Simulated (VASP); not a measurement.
The system is Al2SbP3.

```
Al Sb P
1.0
     4.71819   -2.38362    0.48707
     4.72242    2.38715    0.46435
    -4.04388   -0.02498    4.65141
Al Sb P
2 1 3
Direct
  0.55268 0.54868 0.78681
  0.44447 0.40692 0.10915
  0.10518 0.10852 0.60746
  0.71358 0.73935 0.27016
  0.98110 0.96083 0.95888
  0.27296 0.25906 0.31222
```

| Item | Value |
| --- | --- |
| Program | VASP 6.6.1 |
| Task | relaxation of cell and atoms |
| Functional | PBEsol |
| Potentials or basis | VASP PAW PBE potentials, release 64 (Al, Sb, P) |
| Cutoff | 500 eV |
| k mesh | 4 × 4 × 4 |
| Occupations | fermi-dirac, width 0.05 eV |
| Spin | no spin polarisation |

At the start: pressure -2.4 GPa; volume 18.99 Å³/atom.

**Question.** Where does the relaxation end?

**Answer.** Over 48 steps the energy falls by 24.9 meV/atom and the volume is 18.59 Å³/atom (-2.1 %); space group P1 (No. 1, to 0.1 Å) before and after.

The path:
```
step  energy change (eV)  largest force (eV/Å)  pressure (GPa)  volume (Å³)
   1              0.0000                0.8500           -2.41       113.92
   3             -0.0679                0.5074            1.21       109.74
   5             -0.1038                0.4053            0.94       110.77
   7             -0.1193                0.1860           -0.57       112.63
   9             -0.1308                0.1610            0.22       111.78
  11             -0.1368                0.1016            0.12       111.91
  13             -0.1385                0.0825           -0.31       112.30
  15             -0.1420                0.0694            0.14       111.63
  17             -0.1445                0.0894            0.05       111.72
  19             -0.1456                0.0507           -0.20       111.93
  21             -0.1464                0.0411            0.10       111.51
  23             -0.1470                0.0516            0.05       111.58
  25             -0.1476                0.0449           -0.20       111.87
  27             -0.1481                0.0326           -0.01       111.66
  29             -0.1483                0.0225            0.02       111.62
  31             -0.1485                0.0152           -0.02       111.65
  33             -0.1486                0.0210           -0.07       111.69
  35             -0.1487                0.0334            0.02       111.54
  37             -0.1488                0.0194            0.01       111.57
  39             -0.1489                0.0140           -0.01       111.55
  41             -0.1490                0.0166           -0.01       111.51
  43             -0.1490                0.0163            0.05       111.42
  45             -0.1491                0.0130            0.02       111.46
  47             -0.1492                0.0114           -0.05       111.53
  48             -0.1492                0.0096           -0.04       111.52
```

Final structure:
```
Al Sb P
1.0
     4.74569   -2.48043    0.44197
     4.68848    2.38296    0.51415
    -4.01909    0.11491    4.45553
Al Sb P
2 1 3
Direct
  0.57344 0.53901 0.77911
  0.42087 0.43589 0.10606
  0.09939 0.08739 0.59588
  0.71252 0.75013 0.27849
  0.95839 0.98178 0.97947
  0.30536 0.22917 0.30567
```

Caveat: the k points lie up to 0.38 Å⁻¹ apart in the final cell, too coarse for converged energies and pressures of a metal; the PAW data sets were made with another functional, which shifts forces and pressure a little.

Timing: the PBEsol cell relaxation behind this (6 atoms in its input) needed 42 min on one MPI rank of Intel Xeon Platinum 8375C (Ice Lake). The command was `mpirun -np 1 vasp_std > vasp.out`. The host was shared with other jobs, which can slow a run.
